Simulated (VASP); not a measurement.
Crystal: Be4CuSi.

```
Cu Si Be
1.0
     0.00000    3.05927    3.05927
     3.05927    0.00000    3.05927
     3.05927    3.05927    0.00000
Cu Si Be
1 1 4
Direct
  0.26574 0.24243 0.24491
  0.01076 0.01379 0.98033
  0.12497 0.62435 0.62767
  0.61209 0.60740 0.64680
  0.62290 0.62421 0.12985
  0.61169 0.11834 0.63627
```

Base run:

```yaml
Program: VASP 6.6.1
Functional: PBE
Potentials_or_basis: VASP PAW PBE potentials, release 64 (Cu, Si, Be)
Cutoff: 520 eV
k_mesh: 9 × 9 × 9
Occupations: methfessel-paxton, width 0.05 eV
Spin: no spin polarisation
```

Its results: band gap on the k mesh zero (an odd number of electrons rules out a gap without spin polarisation); pressure 0.5 GPa; largest force 0.541 eV/Å.

**Question.** The run is repeated on the same cell with these changes: k mesh from 9 × 9 × 9 to 7 × 7 × 7. What comes out?

**Answer.** Band gap on the k mesh zero (an odd number of electrons rules out a gap without spin polarisation); pressure -0.5 GPa; largest force 0.503 eV/Å.

Time and hardware: of two timed runs behind this (PBE single point; inputs of 6 atoms), the shorter needed 8.2 min of wall time and the longer 19 min, on one MPI rank of Intel Xeon 8259CL. Launch command: `mpirun -np 1 vasp_std > vasp.out`. The hosts were shared with other jobs, which can slow a run.
